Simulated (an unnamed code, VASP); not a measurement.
AlAs: VASP beside the unnamed code

The input INCAR:

```
PREC     = Accurate       # precision mode
ENCUT    = 500            # plane-wave cutoff, eV
EDIFF    = 1E-6           # SCF threshold, eV
ISMEAR   = 0              # smearing method
SIGMA    = 0.02           # smearing width, eV
LREAL    = F              # projectors in reciprocal space
LASPH    = T              # aspherical terms in the spheres
NELM     = 120            # most SCF steps
ALGO     = Normal         # electronic algorithm
ISIF     = 2              # what is computed and relaxed
LWAVE    = F              # write WAVECAR
LCHARG   = F              # write CHGCAR
NBANDS   = 11             # bands
GGA_COMPAT= F
```

File KPOINTS:

```
Automatic mesh
0
Gamma
  8 8 8
```

File POSCAR:

```
AlAs
1.0
    0.0000000000      2.8143769281      2.8143769281
    2.8143769281      0.0000000000      2.8143769281
    2.8143769281      2.8143769281      0.0000000000
Al As
1 1
Direct
    0.0000000000      0.0000000000      0.0000000000
    0.2500000000      0.2500000000      0.2500000000
```

Input for the unnamed code:

```yaml
crystal:
  lattice:
    - [0.0, 2.8143769281, 2.8143769281]
    - [2.8143769281, 0.0, 2.8143769281]
    - [2.8143769281, 2.8143769281, 0.0]
  atoms:
    - { symbol: Al, position: [0.0, 0.0, 0.0] }
    - { symbol: As, position: [0.25, 0.25, 0.25] }
basis:
  ecutwfc: 420
kpoints:
  mp_grid: { grid: [8, 8, 8] }
  band_path:
    path:
      - [[0.0, 0.0, 0.0], [-0.5, -0.5, 0.0], [-0.375, -0.375, 0.25]]
      - [[-0.375, 0.0, 0.375], [0.0, 0.0, 0.0], [0.0, 0.0, 0.5], [-0.5, -0.25, 0.25], [-0.5, -0.5, 0.0]]
    npoints: 10
hamiltonian:
  xc: lda
  pseudopotentials: { kind: paw, paw: { folder: soft_1 } }
scf:
  occupations: { method: gaussian, width: 0.02 }
  n_extra_bands: 7
output:
  forces: true
  stress: true
  eigenvalues: true
```

Alike in both runs: task single point; functional LDA; k mesh 8 × 8 × 8; occupations gaussian, width 0.02 eV; no spin polarisation.

|  | VASP | unnamed code |
| --- | --- | --- |
| version | VASP 6.6.1 | unnamed code |
| potentials or method | VASP PAW LDA potentials, release 64 (Al, As), cutoff 500 eV | scalar-relativistic, plane waves, PAW |
| valence electrons in the cell | 8 | 18 |

VASP gave:

| Property | Result |
| --- | --- |
| gap on the k mesh at the Fermi level (eV) | 1.31 |
| least direct gap on the mesh (eV) | 2.02 |
| pressure (GPa) | 0.4 |

Question: Estimate the unnamed code's values.

Answer: gap on the k mesh at the Fermi level (eV): 1.32; least direct gap on the mesh (eV): 1.98; pressure (GPa): 0.0.

LDA's correlation is that of Perdew and Zunger in VASP and of Perdew and Wang (1992) in the unnamed code. VASP's potentials hold 8 valence electrons a cell and the unnamed code's 18, so a difference there can come from the potentials and not from the codes.

Time and hardware:

|  | VASP | unnamed code |
| --- | --- | --- |
| wall time | not given | 0.97 s |
| run on | 1 core | 4 threads |
| processor | Intel Xeon 6975P-C (Granite Rapids) | Intel Xeon Platinum 8488C (Sapphire Rapids) |
| launch command | `mpirun -np 1 vasp_std > vasp.out` | `dft run input.yaml --threads 4 --pin off --max-ram 11264MiB --backend cpu --events-out ev --progress --plain --runs-dir out` |

Each time is that of a single run on a host shared with other jobs, which can slow it. A time includes anything else that the run computed. The unnamed code was a development build. These times show the scale of the cost.
